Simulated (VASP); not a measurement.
Write the native input for VASP 6.6.1 that does the following.

| Item | Value |
| --- | --- |
| Task | single point |
| Functional | PBE |
| Potentials or basis | VASP PAW PBE potentials, release 64 (Ti_sv, N) |
| Cutoff | 520 eV |
| k mesh | 12 × 12 × 1 |
| Occupations | methfessel-paxton, width 0.1 eV |
| Spin | no spin polarisation |
| Dipole correction | yes |
| Further INCAR settings | ALGO = Normal; EDIFF = 1e-06; NBANDS = 44; NELMDL = -8 |

The structure of TiN lies in POSCAR:

```
TiN
1.0
    2.8758975697      0.0000000000      0.0000000000
    0.0000000000      2.8758975697      0.0000000000
    0.0000000000      0.0000000000     31.0508269079
Ti N
4 4
Direct
    0.0000000000      0.0000000000      0.5968535054
    0.5000000000      0.5000000000      0.6625784055
    0.0000000000      0.0000000000      0.7332951392
    0.5000000000      0.5000000000      0.7991535822
    0.5000000000      0.5000000000      0.5915669602
    0.0000000000      0.0000000000      0.6638284293
    0.5000000000      0.5000000000      0.7330013780
    0.0000000000      0.0000000000      0.8055703659
```

One way to write it, as run:

INCAR

```
PREC = Accurate
ENCUT = 520
EDIFF = 1E-6
ISMEAR = 1
SIGMA = 0.1
LREAL = F
LASPH = T
NELM = 120
ALGO = Normal
ISIF = 2
LWAVE = F
LCHARG = F
LDIPOL = T
IDIPOL = 3
DIPOL = 0.5 0.5 0.698
GGA = PE
NBANDS = 44
GGA_COMPAT = F
NELMDL = -8
```

KPOINTS

```
regular mesh
0
Gamma
  12 12 1
```

Potentials or basis: VASP PAW PBE potentials, release 64 (Ti_sv, N).

Launch:

```sh
$ cat potpaw_PBE.64/Ti_sv/POTCAR potpaw_PBE.64/N/POTCAR > POTCAR
$ mpirun -np 1 vasp_std > vasp.out
```

It gave:

| Property | Result |
| --- | --- |
| Largest force | 0.393 eV/Å |
| Band gap on the k mesh | zero (bands 34 and 35 overlap by 2.72 eV) |

It took 12 min on 1 thread of Intel(R) Xeon(R) Platinum 8259CL CPU @ 2.50GHz (Skylake/Cascade Lake) (shared host), peak memory 0.49 GiB.
